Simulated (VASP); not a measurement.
Wanted: the native input for a VASP 6.6.1 run.

- Task: single point
- Functional: PBE
- Potentials or basis: VASP PAW PBE potentials, release 64 (Mo_sv, S, Ti_sv)
- Cutoff: 400 eV
- k mesh: 1 × 1 × 1
- Occupations: fermi-dirac, width 0.01 eV
- Spin: no spin polarisation
- Dipole correction: no
- Further INCAR settings: LREAL = Auto; ALGO = Normal; EDIFF = 1e-06; NBANDS = 262

The structure of TiMo17S35 (a cell with a defect) lies in POSCAR:

```
TiMo17S35
1.0
    9.3669868000      0.0000000800      0.0000000000
   -4.6834934700      8.1120484800      0.0000000000
    0.0000000000      0.0000000000     12.0827026900
Mo S Ti
17 35 1
Direct
    0.2217591764      0.1110895706      0.2505871474
    0.0984591083      0.1990219852      0.7475162000
    0.2220075061      0.4441817614      0.2507889235
    0.0983731913      0.5659534707      0.7475743823
    0.2217646073      0.7770232140      0.2505883061
    0.1143506188      0.8903731294      0.7485975805
    0.5551682195      0.1107471137      0.2500116967
    0.4396113035      0.2222982233      0.7506825445
    0.5546947842      0.4441297367      0.2504985083
    0.5547029902      0.7768988279      0.2504956944
    0.4396228598      0.8836569434      0.7506837032
    0.8889957779      0.1110695937      0.2505792022
    0.7874263826      0.2269044547      0.7502625226
    0.8889955470      0.4442633618      0.2505811057
    0.7757545221      0.5489550449      0.7485688618
    0.8882790360      0.7773122836      0.2508388295
    0.7758006699      0.8931046154      0.7485791244
    0.2235863374      0.1085348521      0.6169399505
    0.1112898079      0.2228486424      0.3804887961
    0.2210545431      0.1079758072      0.8813135002
    0.1113441979      0.2230398395      0.1210109226
    0.1112887757      0.5547977188      0.3804930998
    0.2291137370      0.4478360787      0.8213003543
    0.1113437106      0.5546639671      0.1210129089
    0.2236631297      0.7815436505      0.6169054384
    0.1107356714      0.8885496689      0.3796543801
    0.2211704326      0.7796837011      0.8813690342
    0.1106030664      0.8884849504      0.1218388831
    0.5569457597      0.1116136026      0.6250474909
    0.4442486123      0.2218083347      0.3795523334
    0.5571468646      0.1117183850      0.8770129723
    0.4437165570      0.2219234721      0.1213686240
    0.5554776159      0.4412344138      0.6175570310
    0.4432486671      0.5547904423      0.3805591446
    0.5591240705      0.4438158825      0.8824237651
    0.4429790326      0.5546547183      0.1209399948
    0.5554897594      0.7805287371      0.6175855015
    0.4442609997      0.8887653941      0.3795512575
    0.5591675466      0.7816097217      0.8824050607
    0.4437255344      0.8881204276      0.1213712724
    0.8869010349      0.1105015498      0.6157566888
    0.7771521221      0.2217386819      0.3793186936
    0.8890578006      0.1088622598      0.8819823903
    0.7780352397      0.2221819732      0.1213783073
    0.8869063621      0.4427479616      0.6157361636
    0.7770229834      0.5548392553      0.3796850024
    0.8889840509      0.4464854886      0.8820543113
    0.7773503350      0.5552469205      0.1217849216
    0.8867397150      0.7765045962      0.6220234986
    0.7770259034      0.8885255008      0.3796890578
    0.8875402102      0.7768810732      0.8758544567
    0.7773600559      0.8884482083      0.1217721761
    0.4790410134      0.5726517751      0.7498948896
```

These files were run (other wordings do the same):

INCAR

```
SYSTEM = TiMo17S35
  PREC = Accurate
  ENCUT = 400
  EDIFF = 1E-6
  ISMEAR = -1
  SIGMA = 0.01
  LREAL = Auto
  LASPH = .True.
  NELM = 120
  ALGO = Normal
  ISIF = 2
  LWAVE = .False.
  LCHARG = .False.
  GGA = PE
  NBANDS = 262
  GGA_COMPAT = .False.
```

KPOINTS

```
Automatic mesh
0
Gamma
  1 1 1
  0 0 0
```

Potentials or basis: VASP PAW PBE potentials, release 64 (Mo_sv, S, Ti_sv).

Command:

```bash
$ cat potpaw_PBE.64/Mo_sv/POTCAR potpaw_PBE.64/S/POTCAR potpaw_PBE.64/Ti_sv/POTCAR > POTCAR
$ mpirun -np 1 vasp_gam > vasp.out
```

It gave:

| Quantity | Value |
| --- | --- |
| Pressure | 7.9 GPa |
| Largest force | 1.839 eV/Å |

Caveat: the k points lie up to 0.77 Å⁻¹ apart.

Wall time 9 min on 1 thread of Intel Xeon 8259CL, with other jobs on the host, peak memory 0.71 GiB.
